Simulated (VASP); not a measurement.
# MgSe (F-43m) in VASP: G0W0 quasiparticle levels with PBEsol

Aim: the G0W0 quasiparticle levels of MgSe with PBEsol.

All numbers are computed with VASP 6.6.1; they aren't measurements. Logs are shortened: lines on timing, memory, paths and dates and some standing lists are left out, and cuts for length are marked.

## (1) The cell of the first run

It takes space group F-43m (No. 216, cubic). Conventional cell: a = 5.947 Å, b = 5.947 Å, c = 5.947 Å, α = 90.00°, β = 90.00°, γ = 90.00°. Mg (site symmetry -43m) has 4 Se at 2.58 Å within 3.4 Å. Within 3.4 Å of Se (site symmetry -43m) lie 4 Mg at 2.58 Å.

## (2) G0W0 quasiparticle levels, PBEsol

POSCAR reads:

```
MgSe
1.0
    0.0000000000      2.9735414855      2.9735414855
    2.9735414855      0.0000000000      2.9735414855
    2.9735414855      2.9735414855      0.0000000000
Mg Se
1 1
Direct
    0.0000000000      0.0000000000      0.0000000000
    0.2500000000      0.2500000000      0.2500000000
```

INCAR.step1 reads:

```
SYSTEM = MgSe
  ALGO = Normal
  EDIFF = 1E-8
  ENCUT = 500
  GGA = PS
  ISMEAR = 0
  LASPH = .True.
  LCHARG = .False.
  LREAL = .False.
  LWAVE = .True.
  NELM = 100
  PREC = Accurate
  SIGMA = 0.01
```

INCAR.step2 reads:

```
SYSTEM = MgSe
  ALGO = Exact
  EDIFF = 1E-8
  ENCUT = 500
  GGA = PS
  ISMEAR = 0
  ISTART = 1
  LASPH = .True.
  LCHARG = .False.
  LOPTICS = .True.
  LREAL = .False.
  LWAVE = .True.
  NBANDS = 141
  NELM = 1
  PREC = Accurate
  SIGMA = 0.01
```

INCAR.step3 reads:

```
SYSTEM = MgSe
  ALGO = EVGW0
  EDIFF = 1E-8
  ENCUT = 500
  ENCUTGW = 60.0
  GGA = PS
  ISMEAR = 0
  ISTART = 1
  LASPH = .True.
  LCHARG = .False.
  LREAL = .False.
  LWAVE = .False.
  NBANDS = 141
  NBANDSGW = 12
  NELMGW = 1
  NOMEGA = 48
  PREC = Accurate
  PRECFOCK = Fast
  SIGMA = 0.01
```

KPOINTS reads:

```
k-points
0
Gamma
  2 2 2
  0 0 0
```

Potentials or basis: VASP PAW PBE potentials, release 64 (Mg_GW, Se_GW).

Launch:

```sh
> cat potpaw_PBE.64/Mg_GW/POTCAR potpaw_PBE.64/Se_GW/POTCAR > POTCAR
> cp INCAR.step1 INCAR
> mpirun -np 1 vasp_std > vasp.out
> cp INCAR.step2 INCAR
> mpirun -np 1 vasp_std > vasp.out
> cp INCAR.step3 INCAR
> mpirun -np 1 vasp_std > vasp.out
```

OUTCAR:

```text
SYSTEM = MgSe
   EDIFF = 1E-8
   ENCUT = 500
   ENCUTGW = 60.0
   GGA = PS
   ISMEAR = 0
   ISTART = 1
   LASPH = .True.
   LREAL = .False.
   NELMGW = 1
   PREC = Accurate
   PRECFOCK = Fast

 ion  position               nearest neighbor table
   1  0.000  0.000  0.000-   2 2.58   2 2.58   2 2.58   2 2.58
   2  0.250  0.250  0.250-   1 2.58   1 2.58   1 2.58   1 2.58

  LATTYP: Found a face centered cubic cell.
 ALAT       =     5.9470829710

  Lattice vectors:

 A1 = (   0.0000000000,   2.9735414855,   2.9735414855)
 A2 = (   2.9735414855,   0.0000000000,   2.9735414855)
 A3 = (   2.9735414855,   2.9735414855,   0.0000000000)

Analysis of symmetry for initial positions (statically):
=====================================================================
 Subroutine PRICEL returns:
 Original cell was already a primitive cell.

 Routine SETGRP: Setting up the symmetry group for a
 face centered cubic supercell.

 Subroutine GETGRP returns: Found 24 space group operations
 (whereof 24 operations were pure point group operations)
 out of a pool of 48 trial point group operations.

The static configuration has the point symmetry T_d .

Analysis of symmetry for dynamics (positions and initial velocities):
=====================================================================
 Subroutine PRICEL returns:
 Original cell was already a primitive cell.

 Routine SETGRP: Setting up the symmetry group for a
 face centered cubic supercell.

 Subroutine GETGRP returns: Found 24 space group operations
 (whereof 24 operations were pure point group operations)
 out of a pool of 48 trial point group operations.

The dynamic configuration has the point symmetry T_d .

 Subroutine INISYM returns: Found 24 space group operations
 (whereof 24 operations are pure point group operations),
 and found     1 'primitive' translations

----------------------------------------------------------------------------------------

                                     Primitive cell

  volume of cell :      52.5838

  direct lattice vectors                    reciprocal lattice vectors
     0.000000000  2.973541486  2.973541486    -0.168149663  0.168149663  0.168149663
     2.973541486  0.000000000  2.973541486     0.168149663 -0.168149663  0.168149663
     2.973541486  2.973541486  0.000000000     0.168149663  0.168149663 -0.168149663

  length of vectors
     4.205222697  4.205222697  4.205222697     0.291243760  0.291243760  0.291243760

  position of ions in fractional coordinates (direct lattice)
     0.000000000  0.000000000  0.000000000
     0.250000000  0.250000000  0.250000000

  ion indices of the primitive-cell ions
   primitive index   ion index
                 1           1
                 2           2

----------------------------------------------------------------------------------------

 KPOINTS: k-points

Automatic generation of k-mesh.
 Grid dimensions read from file:
 generate k-points for:    2    2    2

 Generating k-lattice:

  Cartesian coordinates                     Fractional coordinates (reciprocal lattice)
    -0.084074832  0.084074832  0.084074832     0.500000000  0.000000000  0.000000000
     0.084074832 -0.084074832  0.084074832     0.000000000  0.500000000  0.000000000
     0.084074832  0.084074832 -0.084074832     0.000000000  0.000000000  0.500000000

  Length of vectors
     0.145621880  0.145621880  0.145621880

  Shift w.r.t. Gamma in fractional coordinates (k-lattice)
     0.000000000  0.000000000  0.000000000

 Subroutine IBZKPT returns following result:
 ===========================================

 Found      3 irreducible k-points:

 Following reciprocal coordinates:
            Coordinates               Weight
  0.000000  0.000000  0.000000      1.000000
  0.500000  0.000000  0.000000      4.000000
  0.500000  0.500000  0.000000      3.000000
   k-points           NKPTS =      3   k-points in BZ     NKDIM =      8   number of bands    NBANDS=    141
   number of dos      NEDOS =    301   number of ions     NIONS =      2
   total plane-waves  NPLWV =  32768
   dimension x,y,z NGX =    32 NGY =   32 NGZ =   32
   dimension x,y,z NGXF=    64 NGYF=   64 NGZF=   64
   ions per type =               1   1
   NGX,Y,Z   is equivalent  to a cutoff of  12.65, 12.65, 12.65 a.u.
   NGXF,Y,Z  is equivalent  to a cutoff of  25.30, 25.30, 25.30 a.u.
 SYSTEM =  MgSe
   PREC   = accura    normal or accurate (medium, high low for compatibility)
   ISTART =      1    job   : 0-new  1-cont  2-samecut
   ICHARG =      0    charge: 1-file 2-atom 10-const
   ISPIN  =      1    spin polarized calculation?
   LNONCOLLINEAR =      F non collinear calculations
   LSORBIT =      F    spin-orbit coupling
   LASPH  =      T    aspherical Exc in radial PAW
   ENCUT  =  500.0 eV  36.75 Ry    6.06 a.u.   7.67  7.67  7.67*2*pi/ulx,y,z
   NELM   =     60;   NELMIN=  2; NELMDL=  0     # of ELM steps
   EDIFF  = 0.1E-07   stopping-criterion for ELM
   LREAL  =      F    real-space projection
   EDIFFG = 0.1E-06   stopping-criterion for IOM
   NSW    =      0    number of steps for IOM
   IBRION =     -1    ionic relax: 0-MD 1-quasi-New 2-CG
   NFREE  =      0    steps in history (QN), initial steepest desc. (CG)
   ISIF   =      0    stress and relaxation
   ISYM   =      3    0-nonsym 1-usesym 2-fastsym
   POTIM  = 0.5000    time-step for ionic-motion
   TEBEG  =    0.0;   TEEND  =   0.0 temperature during run
   PSTRESS=    0.0 pullay stress
   NELECT =       8.0000    total number of electrons
   NUPDOWN=      -1.0000    fix difference up-down
   EMIN   =  10.00;   EMAX   =-10.00  energy-range for DOS
   EFERMI =   0.00;   METHOD = LEGACY
   ISMEAR =     0;   SIGMA  =   0.01  broadening in eV -4-tet -1-fermi 0-gaus
   EFERMI_NEDOS =   21; number of points for ismear=-14 and -15
   IALGO  =     38    algorithm
   IMIX   =      4    mixing-type and parameters
     AMIX     =   0.40;   BMIX     =  1.00
     AMIX_MAG =   1.60;   BMIX_MAG =  1.00
  volume/ion in A,a.u.               =      26.29       177.43
  Fermi-wavevector in a.u.,A,eV,Ry     =   0.873952  1.651529 10.392018  0.763792
  Thomas-Fermi vector in A             =   1.993415
   LORBIT       =      0    0 simple, 1 ext, 2 COOP (PROOUT), +10 PAW based schemes
   GGA     = PS    functional components
   LHFCALC =     T    Hartree Fock is set to
   PRECFOCK=fast      Normal, Fast or Accurate (Low or Medium for compatibility)
   ENCUT4O =  -1.0   cutoff for four orbital integrals eV
   NKREDX  =     1    reduce k-point grid by
   NKREDY  =     1    reduce k-point grid by
   NKREDZ  =     1    reduce k-point grid by
   AEXX    =    1.0000 exact exchange contribution
   HFSCREEN=    0.0000 screening length (either q_TF or 0.3 A-1)
   HFSCREENC=   0.0000 screening length for correlation (either q_TF or 0.3 A-1)
   ENCUTFOCK=  -1.0 apply spherical cutoff to Coloumb kernel
   IVDW    =     0    specifies the selected vdW correction
   LEPSILON=     F    determine dielectric tensor
   LRPA    =     F    only Hartree local field effects (RPA)
   LRPAFORCE           =     F    calculate RPA forces
   ENCUTGW             =  60.0    cutoff for response function in eV
   ENCUTGWSOFT         =  48.0    soft cutoff for Coulomb kernel in GW response function in eV
   ENCUTLF             =  -1.0    cutoff for local field effects
   NELMGW              =     1    number of iterations in solving QP/BSE equation
   NELMHF              =     1    number of iterations in the inner HF iteration
   NKREDLFX            =     1    NKREDLFY  =   1   NKREDLFZ  =   1
 non-spin polarized calculation
 Gauss-broadening in eV      SIGMA  =   0.01
  energy-cutoff  :      500.00
  volume of cell :       52.58
 maximum number of plane-waves:      1363
 NGX is ok and might be reduce to    32
  NGX = 18; NGY = 18; NGZ = 18
   NGX = 15   NGY = 15   NGZ = 15
 maximum number of plane-waves:        64
 NGX is ok and might be reduce to    14

 QP shifts <psi_nk| G(iteration)W_0 |psi_nk>: iteration 1
 for sc-GW calculations column KS-energies equals QP-energies in previous step
 and V_xc(KS)=  KS-energies - (<T + V_ion + V_H > + <T+V_H+V_ion>^1  + <V_x>^1)

 k-point   1 :       0.0000    0.0000    0.0000
  band No.  KS-energies  QP-energies   sigma(KS)   V_xc(KS)     V^pw_x(r,r')   Z            occupation Imag(sigma)

      1     -10.6957     -11.1056     -12.8956     -12.2765     -19.6329       0.6623       2.0000       1.0810
      2       0.8803       0.2078     -12.7683     -11.8827     -15.3811       0.7594       2.0000       0.1021
      3       0.8803       0.2078     -12.7683     -11.8827     -15.3811       0.7594       2.0000       0.1021
      4       0.8803       0.2078     -12.7683     -11.8827     -15.3811       0.7594       2.0000       0.1021
      5       3.2599       3.7197      -7.4614      -8.0591      -3.4044       0.7693       0.0000      -0.1079
      6       7.7320       8.1899      -7.5225      -8.1165      -3.1844       0.7709       0.0000      -0.1227
      7       7.7320       8.1899      -7.5225      -8.1165      -3.1844       0.7709       0.0000      -0.1227
      8       7.7320       8.1899      -7.5225      -8.1165      -3.1844       0.7709       0.0000      -0.1227
      9      10.9416      11.4439      -7.8456      -8.5021      -3.2773       0.7652       0.0000      -0.1342
     10      10.9416      11.4439      -7.8456      -8.5021      -3.2773       0.7652       0.0000      -0.1342
     11      12.2436      12.2667      -6.6277      -6.6589      -1.3690       0.7414       0.0000      -0.4289
     12      13.0792      13.0500      -6.6972      -6.6620      -1.4572       0.8288       0.0000      -0.6244

 k-point   2 :       0.5000    0.0000    0.0000
  band No.  KS-energies  QP-energies   sigma(KS)   V_xc(KS)     V^pw_x(r,r')   Z            occupation Imag(sigma)

      1     -10.1060     -10.6205     -13.5197     -12.8081     -19.9448       0.7232       2.0000       1.0365
      2      -2.4684      -3.4397     -10.8813      -9.5947     -13.5036       0.7550       2.0000       0.1237
      3       0.4974      -0.2317     -12.5711     -11.6292     -15.1824       0.7741       2.0000       0.1021
      4       0.4974      -0.2317     -12.5711     -11.6292     -15.1824       0.7741       2.0000       0.1021
      5       4.8394       5.2614      -7.3606      -7.9127      -3.2217       0.7644       0.0000      -0.1113
      6       7.5337       7.8841      -7.2541      -7.7131      -2.9607       0.7633       0.0000      -0.1127
      7       7.5337       7.8841      -7.2541      -7.7131      -2.9607       0.7633       0.0000      -0.1127
      8       8.8142       8.8624      -7.6975      -7.7632      -3.0169       0.7336       0.0000      -0.2471
      9      12.2058      12.3643      -7.5536      -7.7626      -2.4088       0.7584       0.0000      -0.4398
     10      13.4790      14.0001      -8.2017      -8.8974      -3.3278       0.7491       0.0000      -0.2421
     11      13.4790      14.0001      -8.2017      -8.8974      -3.3278       0.7491       0.0000      -0.2421
     12      13.7073      14.0483      -7.6257      -8.0792      -2.2446       0.7519       0.0000      -0.5401

 k-point   3 :       0.5000    0.5000    0.0000
  band No.  KS-energies  QP-energies   sigma(KS)   V_xc(KS)     V^pw_x(r,r')   Z            occupation Imag(sigma)

      1      -9.9134     -10.4312     -13.6756     -12.9817     -20.0432       0.7461       2.0000       1.0487
      2      -2.1801      -3.1216     -11.1671      -9.9246     -13.8146       0.7577       2.0000       0.1158
      3      -0.2835      -1.0940     -12.0712     -11.0038     -14.6659       0.7592       2.0000       0.1081
      4      -0.2835      -1.0940     -12.0712     -11.0038     -14.6659       0.7592       2.0000       0.1081
      5       3.9900       4.0990      -6.5912      -6.7308      -2.6015       0.7810       0.0000      -0.0985
      6       5.5085       5.8627      -7.2498      -7.7072      -3.1756       0.7743       0.0000      -0.1030
      7      11.4510      11.9022      -9.0528      -9.6573      -4.0774       0.7464       0.0000      -0.3653
      8      11.8998      12.2094      -7.9818      -8.3999      -2.7043       0.7404       0.0000      -0.4371
      9      11.8998      12.2094      -7.9818      -8.3999      -2.7043       0.7404       0.0000      -0.4371
     10      14.3004      15.0098      -8.7564      -9.6973      -3.8384       0.7539       0.0000      -0.2467
     11      14.3004      15.0098      -8.7564      -9.6973      -3.8384       0.7539       0.0000      -0.2467
     12      14.5418      15.1293      -8.6820      -9.4652      -3.8123       0.7500       0.0000      -0.2374
```

Wall time 38 s (1 thread of Intel Xeon Platinum 8488C (Sapphire Rapids), shared host); peak memory 0.39 GiB.

What came out:

```
Band gap on the k mesh, mean-field level : 2.38 eV, direct
Quasiparticle gap                        : 3.51 eV
Least direct quasiparticle gap           : 3.51 eV
```

Caveat: the k points lie up to 0.91 Å⁻¹ apart; bands, screening cutoff and mesh are small and nothing is extrapolated, so the quasiparticle values aren't converged.
